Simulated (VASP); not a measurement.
Crystal: Ga2O3.

```
CELL_PARAMETERS angstrom
2.52878 1.45999 4.54094
-2.52878 1.45999 4.54094
0.00000 -2.91998 4.54094
ATOMIC_POSITIONS crystal
Ga 0.35584 0.35584 0.35584
Ga 0.14416 0.14416 0.14416
Ga 0.64416 0.64416 0.64416
Ga 0.85584 0.85584 0.85584
O 0.55313 0.94687 0.25000
O 0.25000 0.55313 0.94687
O 0.94687 0.25000 0.55313
O 0.44687 0.05313 0.75000
O 0.75000 0.44687 0.05313
O 0.05313 0.75000 0.44687
```

```yaml
Program: VASP 6.6.1
Task: relaxation of cell and atoms
Functional: r2SCAN
Potentials_or_basis: VASP PAW PBE potentials, release 64 (Ga_d, O)
Cutoff: 660 eV
k_mesh: 6 × 6 × 6
Occupations: fermi-dirac, width 0.02 eV
Spin: no spin polarisation
```

At the start: pressure -7.9 GPa; volume 10.06 Å³/atom.

Where does the relaxation end?

Over 11 steps the energy falls by 9.5 meV/atom and the volume is 9.70 Å³/atom (-3.6 %); space group R-3c (No. 167, to 0.1 Å) before and after.

The path:
```csv
step,energy change (eV),largest force (eV/Å),pressure (GPa),volume (Å³)
1,0.0000,0.0842,-7.93,100.59
2,0.0057,0.0539,9.53,93.51
3,-0.0940,0.0673,0.08,96.99
4,-0.0939,0.0677,-0.09,97.07
5,-0.0947,0.0218,-0.10,97.05
6,-0.0947,0.0155,-0.10,97.05
7,-0.0947,0.0130,-0.10,97.05
8,-0.0947,0.0113,-0.10,97.05
9,-0.0949,0.0063,0.11,96.97
10,-0.0949,0.0067,0.11,96.97
11,-0.0949,0.0034,0.02,97.01
```

Final structure:
```cif
data_structure
_symmetry_space_group_name_H-M 'P 1'
_symmetry_Int_Tables_number 1
_cell_length_a 5.3344
_cell_length_b 5.3344
_cell_length_c 5.3344
_cell_angle_alpha 55.851
_cell_angle_beta 55.851
_cell_angle_gamma 55.851
_cell_volume 97.01
loop_
_atom_site_label
_atom_site_type_symbol
_atom_site_fract_x
_atom_site_fract_y
_atom_site_fract_z
_atom_site_occupancy
Ga1 Ga 0.35532 0.35532 0.35532 1
Ga2 Ga 0.14468 0.14468 0.14468 1
Ga3 Ga 0.64468 0.64468 0.64468 1
Ga4 Ga 0.85532 0.85532 0.85532 1
O1 O 0.55332 0.94668 0.25000 1
O2 O 0.25000 0.55332 0.94668 1
O3 O 0.94668 0.25000 0.55332 1
O4 O 0.44668 0.05332 0.75000 1
O5 O 0.75000 0.44668 0.05332 1
O6 O 0.05332 0.75000 0.44668 1
```

Caveat: the PAW data sets were made with another functional, which shifts forces and pressure a little.

Timing: the r2SCAN cell relaxation behind this (10 atoms in its input) needed 50 min (wall time) on 4 MPI ranks of Intel Xeon Platinum 8259CL (Skylake/Cascade Lake). Command: `mpirun -np 4 vasp_std > vasp.out`. The host was shared with other jobs.
